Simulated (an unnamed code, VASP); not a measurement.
# Two plane-wave programs on RuPt19

```
Pt Ru
1.0
     5.61433    0.00000    0.00000
    -2.80717    4.86215    0.00000
     0.00000    0.00000   21.16821
Pt Ru
19 1
Direct
  0.00000 0.00000 0.28384
  0.99933 0.49966 0.28438
  0.50034 0.00067 0.28438
  0.50034 0.49966 0.28438
  0.33280 0.16640 0.39313
  0.33333 0.66667 0.39312
  0.83360 0.16640 0.39313
  0.83360 0.66720 0.39313
  0.66667 0.33333 0.50164
  0.66644 0.83322 0.50010
  0.16678 0.33356 0.50010
  0.16678 0.83322 0.50010
  0.00171 0.50086 0.60813
  0.00000 0.00000 0.60693
  0.49914 0.50086 0.60813
  0.49914 0.99829 0.60813
  0.33412 0.16706 0.71626
  0.83294 0.66588 0.71626
  0.83294 0.16706 0.71626
  0.33333 0.66667 0.70843
```

Alike in both runs: functional PBE; k mesh 6 × 6 × 1; occupations methfessel-paxton of order 1, width 0.1 eV; no spin polarisation.

The unnamed code relaxed the structure, and its values are those at the end. VASP's run is a single point on that final structure, the one shown.

```csv
,VASP,unnamed code
version,VASP 6.6.1,unnamed code
potentials or method,"VASP PAW PBE potentials, release 64 (Pt, Ru_pv)","scalar-relativistic, plane waves, PAW"
plane-wave cutoff (eV),400,420
valence electrons in the cell,204,358
```

VASP gave:

```
gap on the k mesh at the Fermi level (eV) : none
rms of the force components (eV/Å)        : 0.013
```

Question: What did the unnamed code give for the same quantities?

Answer: gap on the k mesh at the Fermi level (eV): none; rms of the force components (eV/Å): 0.015.

A gap of «none» marks a metal or a gap that the smearing closes. VASP's potentials hold 204 valence electrons a cell and the unnamed code's 358, so a difference there can come from the potentials and not from the codes. The unnamed code's warnings: structure snapped to symmetry, vacuum density over bound.

Spin-orbit coupling is off throughout.

Run times:

- unnamed code: 136 s of wall time on 4 threads of an Intel Xeon at 2.5 GHz (Skylake/Cascade Lake), started by `dft run input.yaml --threads 4 --pin off --max-ram 12288MiB --backend cpu --events-out ev --progress --plain --runs-dir out`.

Each time is that of a single run on a shared host, so it is rough. The unnamed code's time covers its whole relaxation, of 4 steps. The unnamed code was a development build. These times show the scale of the cost.
